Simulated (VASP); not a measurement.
# F (Im-3m) in VASP: single point with PBE

Aim: the single point of F with PBE.

All numbers are computed with VASP 6.6.1; they aren't measurements. Logs are shortened: lines on timing, memory, paths and dates and some standing lists are left out, and cuts for length are marked.

## 1. The cell of the first run

It takes space group Im-3m (No. 229, cubic). Conventional cell: a = 2.721 Å, b = 2.721 Å, c = 2.721 Å, α = 90.00°, β = 90.00°, γ = 90.00°. Within 3.1 Å of F (site symmetry m-3m) lie 14 F at 2.36 to 2.72 Å.

## 2. Single point, PBE

The input, INCAR:

```
SYSTEM = F
PREC     = Accurate       ! precision mode
ENCUT    = 600            ! plane-wave cutoff, eV
EDIFF    = 1E-6           ! SCF threshold, eV
ISMEAR   = -5             ! smearing method
SIGMA    = 0.1            ! smearing width, eV
LREAL    = .False.        ! projectors in reciprocal space
LASPH    = .True.         ! aspherical terms in the spheres
NELM     = 120            ! most SCF steps
ALGO     = Normal         ! electronic algorithm
ISIF     = 2              ! what is computed and relaxed
LWAVE    = .False.        ! write WAVECAR
LCHARG   = .False.        ! write CHGCAR
GGA      = PE             ! functional
NBANDS   = 10             ! bands
GGA_COMPAT= .False.
```

The input, KPOINTS:

```
Automatic mesh
0
Gamma
  18 18 18
  0 0 0
```

The input, POSCAR:

```
F
1.0
   -1.3606348761      1.3606348761      1.3606348761
    1.3606348761     -1.3606348761      1.3606348761
    1.3606348761      1.3606348761     -1.3606348761
F
1
Direct
    0.0000000000      0.0000000000      0.0000000000
```

Potentials or basis: VASP PAW PBE potentials, release 64 (F).

Command:

```console
> cat potpaw_PBE.64/F/POTCAR > POTCAR
> mpirun -np 1 vasp_std > vasp.out
```

OUTCAR:

```text
SYSTEM = F
   PREC = Accurate
   ENCUT = 600
   EDIFF = 1E-6
   ISMEAR = -5
   LREAL = .False.
   LASPH = .True.
   NELM = 120
   ISIF = 2
   GGA = PE

 ion  position               nearest neighbor table
   1  0.000  0.000  0.000-

  LATTYP: Found a body centered cubic cell.
 ALAT       =     2.7212697522

  Lattice vectors:

 A1 = (  -1.3606348761,   1.3606348761,   1.3606348761)
 A2 = (   1.3606348761,  -1.3606348761,   1.3606348761)
 A3 = (   1.3606348761,   1.3606348761,  -1.3606348761)

Analysis of symmetry for initial positions (statically):
=====================================================================
 Subroutine PRICEL returns:
 Original cell was already a primitive cell.

 Routine SETGRP: Setting up the symmetry group for a
 body centered cubic supercell.

 Subroutine GETGRP returns: Found 48 space group operations
 (whereof 48 operations were pure point group operations)
 out of a pool of 48 trial point group operations.

The static configuration has the point symmetry O_h .

Analysis of symmetry for dynamics (positions and initial velocities):
=====================================================================
 Subroutine PRICEL returns:
 Original cell was already a primitive cell.

 Routine SETGRP: Setting up the symmetry group for a
 body centered cubic supercell.

 Subroutine GETGRP returns: Found 48 space group operations
 (whereof 48 operations were pure point group operations)
 out of a pool of 48 trial point group operations.

The dynamic configuration has the point symmetry O_h .

 Subroutine INISYM returns: Found 48 space group operations
 (whereof 48 operations are pure point group operations),
 and found     1 'primitive' translations

----------------------------------------------------------------------------------------

                                     Primitive cell

  volume of cell :      10.0759

  direct lattice vectors                    reciprocal lattice vectors
    -1.360634876  1.360634876  1.360634876     0.000000000  0.367475514  0.367475514
     1.360634876 -1.360634876  1.360634876     0.367475514  0.000000000  0.367475514
     1.360634876  1.360634876 -1.360634876     0.367475514  0.367475514  0.000000000

  length of vectors
     2.356688736  2.356688736  2.356688736     0.519688855  0.519688855  0.519688855

  position of ions in fractional coordinates (direct lattice)
     0.000000000  0.000000000  0.000000000

  ion indices of the primitive-cell ions
   primitive index   ion index
                 1           1

----------------------------------------------------------------------------------------

 KPOINTS: Automatic mesh

Automatic generation of k-mesh.
 Grid dimensions read from file:
 generate k-points for:   18   18   18

 Generating k-lattice:

  Cartesian coordinates                     Fractional coordinates (reciprocal lattice)
     0.000000000  0.020415306  0.020415306     0.055555556  0.000000000  0.000000000
     0.020415306  0.000000000  0.020415306     0.000000000  0.055555556  0.000000000
     0.020415306  0.020415306  0.000000000     0.000000000  0.000000000  0.055555556

  Length of vectors
     0.028871603  0.028871603  0.028871603

  Shift w.r.t. Gamma in fractional coordinates (k-lattice)
     0.000000000  0.000000000  0.000000000

 TETIRR: Found   6794 inequivalent tetrahedra from    34992

 Subroutine IBZKPT returns following result:
 ===========================================

 Found    195 irreducible k-points:

 Following reciprocal coordinates:
            Coordinates               Weight
  0.000000  0.000000  0.000000      1.000000
  0.055556  0.000000  0.000000     12.000000
  0.111111  0.000000  0.000000     12.000000
  0.166667  0.000000  0.000000     12.000000
  0.222222  0.000000  0.000000     12.000000
  0.277778  0.000000  0.000000     12.000000
[... 16 lines left out ...]
  0.333333  0.111111  0.000000     48.000000
  0.388889  0.111111  0.000000     48.000000
 [... further k-points ...]
   k-points           NKPTS =    195   k-points in BZ     NKDIM =    195   number of bands    NBANDS=     10
   number of dos      NEDOS =    301   number of ions     NIONS =      1
   total plane-waves  NPLWV =   8000
   dimension x,y,z NGX =    20 NGY =   20 NGZ =   20
   dimension x,y,z NGXF=    40 NGYF=   40 NGZF=   40
   ions per type =               1
   NGX,Y,Z   is equivalent  to a cutoff of  14.11, 14.11, 14.11 a.u.
   NGXF,Y,Z  is equivalent  to a cutoff of  28.22, 28.22, 28.22 a.u.
 SYSTEM =  F
   PREC   = accura    normal or accurate (medium, high low for compatibility)
   ISTART =      0    job   : 0-new  1-cont  2-samecut
   ICHARG =      2    charge: 1-file 2-atom 10-const
   ISPIN  =      1    spin polarized calculation?
   LNONCOLLINEAR =      F non collinear calculations
   LSORBIT =      F    spin-orbit coupling
   LASPH  =      T    aspherical Exc in radial PAW
   ENCUT  =  600.0 eV  44.10 Ry    6.64 a.u.   4.71  4.71  4.71*2*pi/ulx,y,z
   NELM   =    120;   NELMIN=  2; NELMDL= -5     # of ELM steps
   EDIFF  = 0.1E-05   stopping-criterion for ELM
   LREAL  =      F    real-space projection
   EDIFFG = 0.1E-04   stopping-criterion for IOM
   NSW    =      0    number of steps for IOM
   IBRION =     -1    ionic relax: 0-MD 1-quasi-New 2-CG
   NFREE  =      0    steps in history (QN), initial steepest desc. (CG)
   ISIF   =      2    stress and relaxation
   ISYM   =      2    0-nonsym 1-usesym 2-fastsym
   POTIM  = 0.5000    time-step for ionic-motion
   TEBEG  =    0.0;   TEEND  =   0.0 temperature during run
   PSTRESS=    0.0 pullay stress
   NELECT =       7.0000    total number of electrons
   NUPDOWN=      -1.0000    fix difference up-down
   EMIN   =  10.00;   EMAX   =-10.00  energy-range for DOS
   EFERMI =   0.00;   METHOD = LEGACY
   ISMEAR =    -5;   SIGMA  =   0.10  broadening in eV -4-tet -1-fermi 0-gaus
   EFERMI_NEDOS =   21; number of points for ismear=-14 and -15
   IALGO  =     38    algorithm
   IMIX   =      4    mixing-type and parameters
     AMIX     =   0.40;   BMIX     =  1.00
     AMIX_MAG =   1.60;   BMIX_MAG =  1.00
  volume/ion in A,a.u.               =      10.08        68.00
  Fermi-wavevector in a.u.,A,eV,Ry     =   1.449926  2.739963 28.603340  2.102286
  Thomas-Fermi vector in A             =   2.567597
   LORBIT       =      0    0 simple, 1 ext, 2 COOP (PROOUT), +10 PAW based schemes
   GGA     = PE    functional components
   LHFCALC =     F    Hartree Fock is set to
   AEXX    =    0.0000 exact exchange contribution
   IVDW    =     0    specifies the selected vdW correction
   LEPSILON=     F    determine dielectric tensor
   LRPA    =     F    only Hartree local field effects (RPA)
 non-spin polarized calculation
 Fermi weights with tetrahedron method with Bloechl corrections
  energy-cutoff  :      600.00
  volume of cell :       10.08
 maximum number of plane-waves:       370
   NGX =  9   NGY =  9   NGZ =  9

 number of electron       6.9999995 magnetization

 Free energy of the ion-electron system (eV)
  ---------------------------------------------------
  ext. energy  EPLUGINS =         0.00000000
  ---------------------------------------------------
  free energy    TOTEN  =        -0.81077307 eV

  energy without entropy =       -0.81077307  energy(sigma->0) =       -0.81077307

 E-fermi :  -3.3940     XC(G=0): -10.3247

 val. band max:       -3.3626363754   @ k =   0.1111   0.1111   0.1111
 cond. band min:      -3.4009802033   @ k =  -0.1667   0.2222   0.1111
 fundamental gap:     -0.0383438279
 Fermi energy:        -3.3939997052

 k-point     1 :       0.0000    0.0000    0.0000
  band No.  band energies     occupation
      1     -25.1588      2.00000
      2      -2.9460      0.00000
      3      -2.9460      0.00000
      4      -2.9460      0.00000
      5      10.3433      0.00000
      6      33.0155      0.00000
      7      33.0155      0.00000
      8      33.0155      0.00000
      9      36.1078      0.00000
     10      36.1078      0.00000

 k-point     2 :       0.0556    0.0000    0.0000
  band No.  band energies     occupation
      1     -25.1147      2.00000
      2      -3.0998     -0.12802
      3      -2.9789      0.00000
      4      -2.9499      0.00000
      5      10.5278      0.00000
      6      32.0823      0.00000
      7      32.3027      0.00000
      8      33.1846      0.00000
      9      34.9990      0.00000
     10      35.4297      0.00000

 k-point     3 :       0.1111    0.0000    0.0000
  band No.  band energies     occupation
      1     -24.9856      2.00000
      2      -3.5278      1.91494
      3      -3.0729      0.00000
      4      -2.9613      0.00000
      5      11.0476      0.00000
      6      29.6968      0.00000
      7      30.9173      0.00000
      8      33.6794      0.00000
      9      34.4592      0.00000
     10      34.9170      0.00000

 k-point     4 :       0.1667    0.0000    0.0000
  band No.  band energies     occupation
      1     -24.7821      2.00000
      2      -4.1505      2.00002
      3      -3.2143     -0.04739
      4      -2.9786      0.00000
      5      11.8196      0.00000
      6      27.2050      0.00000
      7      29.5016      0.00000
      8      33.6808      0.00000
      9      34.4619      0.00000
     10      35.3842      0.00000

 k-point     5 :       0.2222    0.0000    0.0000
  band No.  band energies     occupation
      1     -24.5222      2.00000
      2      -4.8742      2.00000
      3      -3.3842      0.98964
      4      -3.0004      0.00000
      5      12.7450      0.00000
      6      24.9724      0.00000
      7      28.2358      0.00000
      8      33.1471      0.00000
      9      35.4682      0.00000
     10      36.0596      0.00000

 k-point     6 :       0.2778    0.0000    0.0000
  band No.  band energies     occupation
      1     -24.2318      2.00000
      2      -5.6107      2.00000
      3      -3.5608      2.03023
      4      -3.0241      0.00000
      5      13.7311      0.00000
      6      23.0699      0.00000
      7      27.1746      0.00000
      8      32.8469      0.00000
      9      36.6064      0.00000
     10      36.7876      0.00000
[... 183 lines left out ...]
 k-point    21 :       0.2222    0.1111    0.0000
  band No.  band energies     occupation
      1     -24.1418      2.00000
      2      -5.6812      2.00000
      3      -3.6705      2.01314
      4      -3.1628     -0.00346
      5      14.0976      0.00000
      6      22.9634      0.00000
      7      25.9083      0.00000
      8      33.4649      0.00000
      9      36.5416      0.00000
     10      38.2831      0.00000

 k-point    22 :       0.2778    0.1111    0.0000
  band No.  band energies     occupation
      1     -23.8691      2.00000
      2      -6.2554      2.00000
      3      -3.8845      2.00000
      4      -3.1946     -0.01441
      5      15.0617      0.00000
      6      21.4936      0.00000
      7      25.2106      0.00000
      8      33.4402      0.00000
      9      37.3411      0.00000
     10      39.0531      0.00000

 k-point    23 :       0.3333    0.1111    0.0000
  band No.  band energies     occupation
      1     -23.6364      2.00000
      2      -6.7183      2.00000
      3      -4.0580      2.00000
      4      -3.2199     -0.02970
      5      15.9519      0.00000
      6      20.3189      0.00000
      7      24.7128      0.00000
      8      33.4485      0.00000
      9      37.8750      0.00000
     10      39.8285      0.00000

 k-point    24 :       0.3889    0.1111    0.0000
  band No.  band energies     occupation
      1     -23.4788      2.00000
      2      -7.0197      2.00000
      3      -4.1705      2.00000
      4      -3.2364     -0.03205
      5      16.6745      0.00000
      6      19.4654      0.00000
      7      24.4125      0.00000
      8      33.4665      0.00000
      9      38.1302      0.00000
     10      40.4593      0.00000

 [... further k-points ...]
[... 5 lines left out ...]
  --------------------------------------------------------------------------------------
  -------------------------------------------------------------------------------------
  Total       -0.0557063     -0.0557063     -0.0557063      0.0000000      0.0000000     -0.0000000
  in kB       -8.8578842     -8.8578842     -8.8578842      0.0000000      0.0000000     -0.0000000
  external PRESSURE =      -8.8578842 kB  Pullay stress =       0.0000000 kB

 VOLUME and BASIS-vectors are now :
 -----------------------------------------------------------------------------
  energy-cutoff  :      600.00
  volume of cell :       10.08
      direct lattice vectors                 reciprocal lattice vectors
    -1.360634876  1.360634876  1.360634876     0.000000000  0.367475514  0.367475514
     1.360634876 -1.360634876  1.360634876     0.367475514  0.000000000  0.367475514
     1.360634876  1.360634876 -1.360634876     0.367475514  0.367475514  0.000000000

 POSITION                                       TOTAL-FORCE (eV/Angst)
 -----------------------------------------------------------------------------------
      0.00000      0.00000      0.00000         0.000000      0.000000     -0.000000
 -----------------------------------------------------------------------------------
    total drift:                                0.000000     -0.000000     -0.000000

  FREE ENERGIE OF THE ION-ELECTRON SYSTEM (eV)
  ---------------------------------------------------
  free  energy   TOTEN  =        -0.8107730704 eV

  energy  without entropy=       -0.8107730704  energy(sigma->0) =       -0.81077307
```

Wall time 24 s (1 thread of Intel Xeon (Emerald Rapids), shared host); peak memory 0.15 GiB.

What came out:

| Property | Result |
| --- | --- |
| Free energy | -0.8108 eV |
| Pressure | -0.9 GPa |
| Band gap on the k mesh | zero (an odd number of electrons rules out a gap without spin polarisation) |

Levels at points of the mesh, in eV from the Fermi level:
```tsv
k point	band 1	band 2	band 3	band 4	band 5	band 6	band 7	band 8
(0.00, 0.00, 0.00)	-21.76	0.45	0.45	0.45	13.74	36.41	36.41	36.41
(0.50, 0.00, 0.00)	-20.08	-3.90	-0.57	0.31	19.90	22.54	28.65	36.27
(0.50, 0.50, 0.50)	-19.16	-1.99	-1.99	-1.99	20.39	20.39	31.88	31.88
```

Caveat: the nearest neighbours stand farther apart than a usual bond; an odd number of electrons without spin polarisation forces a metal; a magnetic or distorted state may lie lower; tetrahedron occupations give inexact forces and stress in metals.
